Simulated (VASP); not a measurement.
# Co (P6_3/mmc) in VASP: single point with PBE

Aim: the single point of Co with PBE.

Program: VASP 6.6.1. These are calculated values, not measurements. Logs are shortened: lines on timing, memory, paths and dates and some standing lists are left out, and cuts for length are marked.

## (1) The cell of the first run

It takes space group P6_3/mmc (No. 194, hexagonal). The conventional cell has a = 2.512 Å, b = 2.512 Å, c = 4.076 Å, α = 90.00°, β = 90.00°, γ = 120.00°. Within 3.3 Å of Co (site symmetry -6m2) lie 12 Co at 2.50 to 2.51 Å.

## (2) Single point, PBE, non-collinear spin, typed start

Contents of INCAR:

```
SYSTEM = Co
ALGO = Normal ; EDIFF = 1E-6
ENCUT = 600 ; GGA = PE
GGA_COMPAT = .FALSE. ; ISIF = 2
ISMEAR = 0 ; LASPH = .TRUE.
LCHARG = .FALSE. ; LMAXMIX = 4
LNONCOLLINEAR = .TRUE. ; LORBIT = 11
LREAL = .FALSE. ; LWAVE = .FALSE.
MAGMOM = 0 0 1.8 0 0 1.8 ; NBANDS = 30
NELM = 200 ; PREC = Accurate
SIGMA = 0.1
```

Contents of KPOINTS:

```
k-points
0
G
  4 4 2
  0 0 0
```

Contents of POSCAR:

```
Co
1.0
    2.5115435813      0.0000000000      0.0000000000
   -1.2557717906      2.1750605438      0.0000000000
    0.0000000000      0.0000000000      4.0763744843
Co
2
Direct
    0.3333333330      0.6666666670      0.2500000000
    0.6666666670      0.3333333330      0.7500000000
```

Potentials or basis: VASP PAW PBE potentials, release 64 (Co).

On the command line:

```bash
> cat potpaw_PBE.64/Co/POTCAR > POTCAR
> mpirun -np 1 vasp_ncl > vasp.out
```

OUTCAR:

```text
SYSTEM = Co
   EDIFF = 1E-6
   ENCUT = 600
   GGA = PE
   ISIF = 2
   ISMEAR = 0
   LASPH = .TRUE.
   LNONCOLLINEAR = .TRUE.
   LORBIT = 11
   LREAL = .FALSE.
   NELM = 200
   PREC = Accurate

 ion  position               nearest neighbor table
   1  0.333  0.667  0.250-   2 2.50   2 2.50   2 2.50   2 2.50   2 2.50   2 2.50
   2  0.667  0.333  0.750-   1 2.50   1 2.50   1 2.50   1 2.50   1 2.50   1 2.50

  LATTYP: Found a hexagonal cell.
 ALAT       =     2.5115435813
 C/A-ratio  =     1.6230554447

  Lattice vectors:

 A1 = (   2.5115435813,   0.0000000000,   0.0000000000)
 A2 = (  -1.2557717906,   2.1750605438,   0.0000000000)
 A3 = (   0.0000000000,   0.0000000000,   4.0763744843)

Analysis of symmetry for initial positions (statically):
=====================================================================
 Subroutine PRICEL returns:
 Original cell was already a primitive cell.

 Routine SETGRP: Setting up the symmetry group for a
 hexagonal supercell.

 Subroutine GETGRP returns: Found 24 space group operations
 (whereof 12 operations were pure point group operations)
 out of a pool of 24 trial point group operations.

The static configuration has the point symmetry D_3d.
 The point group associated with its full space group is D_6h.

Analysis of symmetry for dynamics (positions and initial velocities):
=====================================================================
 Subroutine PRICEL returns:
 Original cell was already a primitive cell.

 Routine SETGRP: Setting up the symmetry group for a
 hexagonal supercell.

 Subroutine GETGRP returns: Found 24 space group operations
 (whereof 12 operations were pure point group operations)
 out of a pool of 24 trial point group operations.

The dynamic configuration has the point symmetry D_3d.
 The point group associated with its full space group is D_6h.

Analysis of structural, dynamic, and magnetic symmetry:
=====================================================================
 Subroutine PRICEL returns:
 Original cell was already a primitive cell.

 Routine SETGRP: Setting up the symmetry group for a
 hexagonal supercell.

 Subroutine GETGRP returns: Found 12 space group operations
 (whereof  6 operations were pure point group operations)
 out of a pool of 24 trial point group operations.

The overall configuration has the point symmetry S_6 .
 The point group associated with its full space group is C_6h.

 Subroutine INISYM returns: Found 12 space group operations
 (whereof  6 operations are pure point group operations),
 and found     1 'primitive' translations

----------------------------------------------------------------------------------------

                                     Primitive cell

  volume of cell :      22.2683

  direct lattice vectors                    reciprocal lattice vectors
     2.511543581  0.000000000  0.000000000     0.398161516  0.229878659  0.000000000
    -1.255771791  2.175060544  0.000000000     0.000000000  0.459757317  0.000000000
     0.000000000  0.000000000  4.076374484     0.000000000  0.000000000  0.245316029

  length of vectors
     2.511543581  2.511543581  4.076374484     0.459757317  0.459757317  0.245316029

  position of ions in fractional coordinates (direct lattice)
     0.333333333  0.666666667  0.250000000
     0.666666667  0.333333333  0.750000000

  ion indices of the primitive-cell ions
   primitive index   ion index
                 1           1
                 2           2

----------------------------------------------------------------------------------------

 KPOINTS: k-points

Automatic generation of k-mesh.
 Grid dimensions read from file:
 generate k-points for:    4    4    2

 Generating k-lattice:

  Cartesian coordinates                     Fractional coordinates (reciprocal lattice)
     0.099540379  0.057469665  0.000000000     0.250000000  0.000000000  0.000000000
     0.000000000  0.114939329  0.000000000     0.000000000  0.250000000  0.000000000
     0.000000000  0.000000000  0.122658014     0.000000000  0.000000000  0.500000000

  Length of vectors
     0.114939329  0.114939329  0.122658014

  Shift w.r.t. Gamma in fractional coordinates (k-lattice)
     0.000000000  0.000000000  0.000000000

 Subroutine IBZKPT returns following result:
 ===========================================

 Found      8 irreducible k-points:

 Following reciprocal coordinates:
            Coordinates               Weight
  0.000000  0.000000  0.000000      1.000000
  0.250000  0.000000  0.000000      6.000000
  0.500000  0.000000  0.000000      3.000000
  0.250000  0.250000  0.000000      6.000000
  0.000000  0.000000  0.500000      1.000000
  0.250000  0.000000  0.500000      6.000000
  0.500000  0.000000  0.500000      3.000000
  0.250000  0.250000  0.500000      6.000000
   k-points           NKPTS =      8   k-points in BZ     NKDIM =      8   number of bands    NBANDS=     30
   number of dos      NEDOS =    301   number of ions     NIONS =      2
   total plane-waves  NPLWV =  14400
   dimension x,y,z NGX =    20 NGY =   20 NGZ =   36
   dimension x,y,z NGXF=    40 NGYF=   40 NGZF=   72
   ions per type =               2
   NGX,Y,Z   is equivalent  to a cutoff of  13.24, 13.24, 14.68 a.u.
   NGXF,Y,Z  is equivalent  to a cutoff of  26.48, 26.48, 29.36 a.u.
 SYSTEM =  Co
   PREC   = accura    normal or accurate (medium, high low for compatibility)
   ISTART =      0    job   : 0-new  1-cont  2-samecut
   ICHARG =      2    charge: 1-file 2-atom 10-const
   ISPIN  =      1    spin polarized calculation?
   LNONCOLLINEAR =      T non collinear calculations
   LSORBIT =      F    spin-orbit coupling
   LASPH  =      T    aspherical Exc in radial PAW
   ENCUT  =  600.0 eV  44.10 Ry    6.64 a.u.   5.02  5.02  8.14*2*pi/ulx,y,z
   NELM   =    200;   NELMIN=  2; NELMDL= -5     # of ELM steps
   EDIFF  = 0.1E-05   stopping-criterion for ELM
   LREAL  =      F    real-space projection
   EDIFFG = 0.1E-04   stopping-criterion for IOM
   NSW    =      0    number of steps for IOM
   IBRION =     -1    ionic relax: 0-MD 1-quasi-New 2-CG
   NFREE  =      0    steps in history (QN), initial steepest desc. (CG)
   ISIF   =      2    stress and relaxation
   ISYM   =      2    0-nonsym 1-usesym 2-fastsym
   POTIM  = 0.5000    time-step for ionic-motion
   TEBEG  =    0.0;   TEEND  =   0.0 temperature during run
   PSTRESS=    0.0 pullay stress
   NELECT =      18.0000    total number of electrons
   NUPDOWN=      -1.0000    fix difference up-down
   EMIN   =  10.00;   EMAX   =-10.00  energy-range for DOS
   EFERMI =   0.00;   METHOD = LEGACY
   ISMEAR =     0;   SIGMA  =   0.10  broadening in eV -4-tet -1-fermi 0-gaus
   EFERMI_NEDOS =   21; number of points for ismear=-14 and -15
   IALGO  =     38    algorithm
   IMIX   =      4    mixing-type and parameters
     AMIX     =   0.40;   BMIX     =  1.00
     AMIX_MAG =   1.60;   BMIX_MAG =  1.00
  volume/ion in A,a.u.               =      11.13        75.14
  Fermi-wavevector in a.u.,A,eV,Ry     =   1.525002  2.881835 31.642113  2.325630
  Thomas-Fermi vector in A             =   2.633231
   LORBIT       =     11    0 simple, 1 ext, 2 COOP (PROOUT), +10 PAW based schemes
   GGA     = PE    functional components
   LHFCALC =     F    Hartree Fock is set to
   AEXX    =    0.0000 exact exchange contribution
   IVDW    =     0    specifies the selected vdW correction
   LEPSILON=     F    determine dielectric tensor
   LRPA    =     F    only Hartree local field effects (RPA)
 Gauss-broadening in eV      SIGMA  =   0.10
  energy-cutoff  :      600.00
  volume of cell :       22.27
 maximum number of plane-waves:      1506
 NGX is ok and might be reduce to    20

 number of electron      17.9999999 magnetization      -0.0000000     -0.0000000      3.3738069

 number of electron      17.9999999 magnetization       0.0000000     -0.0000000      3.3737907

 number of electron      17.9999999 magnetization       0.0000000      0.0000000      3.3737897

 Free energy of the ion-electron system (eV)
  ---------------------------------------------------
  ext. energy  EPLUGINS =         0.00000000
  ---------------------------------------------------
  free energy    TOTEN  =       -14.03568343 eV

  energy without entropy =      -14.02565831  energy(sigma->0) =      -14.03067087

 E-fermi :   9.9206     XC(G=0): -13.2441

 val. band max:        9.8361043675   @ k =   0.0000   0.0000   0.0000
 cond. band min:       9.9348958787   @ k =   0.5000   0.0000   0.5000
 fundamental gap:      0.0987915112
 Fermi energy:         9.9205620406

 k-point     1 :       0.0000    0.0000    0.0000
  band No.  band energies     occupation
      1       1.1125      1.00000
      2       1.1586      1.00000
      3       4.8696      1.00000
      4       5.9079      1.00000
      5       7.2995      1.00000
      6       7.3675      1.00000
[... 22 lines left out ...]
     29      34.0341      0.00000
     30      34.0341      0.00000
[... 200 lines left out ...]
  band No.  band energies     occupation
      1       5.6603      1.00000
      2       5.6603      1.00000
      3       6.6403      1.00000
      4       6.6403      1.00000
      5       6.6839      1.00000
      6       6.6839      1.00000
[... 22 lines left out ...]
     29      21.1433      0.00000
     30      21.1433      0.00000

------------------------ aborting loop because EDIFF is reached ----------------------------------------

  FORCE on cell =-STRESS in cart. coord.  units (eV):
  Direction    XX          YY          ZZ          XY          YZ          ZX
  --------------------------------------------------------------------------------------
  -------------------------------------------------------------------------------------
  Total       -0.7737393     -0.7737393     -0.2667218      0.0000001     -0.0000000     -0.0000000
  in kB      -55.6697283    -55.6697283    -19.1903500      0.0000041     -0.0000000     -0.0000000
  external PRESSURE =     -43.5099355 kB  Pullay stress =       0.0000000 kB

 VOLUME and BASIS-vectors are now :
 -----------------------------------------------------------------------------
  energy-cutoff  :      600.00
  volume of cell :       22.27
      direct lattice vectors                 reciprocal lattice vectors
     2.511543581  0.000000000  0.000000000     0.398161516  0.229878659  0.000000000
    -1.255771791  2.175060544  0.000000000     0.000000000  0.459757317  0.000000000
     0.000000000  0.000000000  4.076374484     0.000000000  0.000000000  0.245316029

 POSITION                                       TOTAL-FORCE (eV/Angst)
 -----------------------------------------------------------------------------------
     -0.00000      1.45004      1.01909        -0.000000     -0.000000      0.000000
      1.25577      0.72502      3.05728         0.000000      0.000000      0.000000
 -----------------------------------------------------------------------------------
    total drift:                               -0.000000      0.000000     -0.000000

  FREE ENERGIE OF THE ION-ELECTRON SYSTEM (eV)
  ---------------------------------------------------
  free  energy   TOTEN  =       -14.0356834346 eV

  energy  without entropy=      -14.0256583051  energy(sigma->0) =      -14.03067087

 total charge

# of ion       s       p       d       tot
------------------------------------------
    1        0.481   0.484   7.263   8.229
    2        0.481   0.484   7.263   8.229
--------------------------------------------------
tot          0.963   0.968  14.526  16.457

 magnetization (x)

# of ion       s       p       d       tot
------------------------------------------
    1        0.000  -0.000   0.000   0.000
    2        0.000  -0.000   0.000   0.000
--------------------------------------------------
tot          0.000  -0.000   0.000   0.000

 magnetization (y)

# of ion       s       p       d       tot
------------------------------------------
    1       -0.000  -0.000  -0.000  -0.000
    2        0.000   0.000  -0.000  -0.000
--------------------------------------------------
tot         -0.000  -0.000  -0.000  -0.000

 magnetization (z)

# of ion       s       p       d       tot
------------------------------------------
    1       -0.011  -0.036   1.749   1.702
    2       -0.011  -0.036   1.749   1.702
--------------------------------------------------
tot         -0.022  -0.073   3.498   3.404
```

Run time: 74 s. Hardware: 1 thread of Intel Xeon (Emerald Rapids), shared host; peak memory 0.21 GiB.

What came out:

- Free energy: -14.0357 eV
- Pressure: -4.4 GPa
- Band gap on the k mesh: zero (bands 18 and 19 overlap by 2.13 eV)
- Net moment: 3.37 μB per cell
- Valence electrons inside the program's atomic spheres: Co 8.23

Levels at points of the mesh, in eV from the Fermi level:
```tsv
k point	band 14	band 15	band 16	band 17	band 18	band 19	band 20	band 21	band 22	band 23
(0.00, 0.00, 0.00)	-0.81	-0.80	-0.80	-0.53	-0.53	-0.15	-0.14	-0.08	-0.08	1.08
(0.50, 0.00, 0.00)	-0.73	-0.59	-0.59	-0.49	1.20	1.21	1.32	1.35	2.55	3.17
(0.00, 0.00, 0.50)	-1.11	-1.11	-1.11	-0.93	-0.93	-0.93	-0.93	0.75	0.75	0.75
(0.50, 0.00, 0.50)	-0.64	0.01	0.01	0.34	0.34	1.29	1.29	1.53	1.53	2.20
```

Moments on the atoms (μB; x, y, z):
```
Co  0.00 0.00 1.70
Co  0.00 0.00 1.70
```

Caveat: the k points lie up to 0.77 Å⁻¹ apart, too coarse for converged energies and pressures of a metal.

The gap in the log of VASP goes by the Fermi energy; the results here count the filled bands.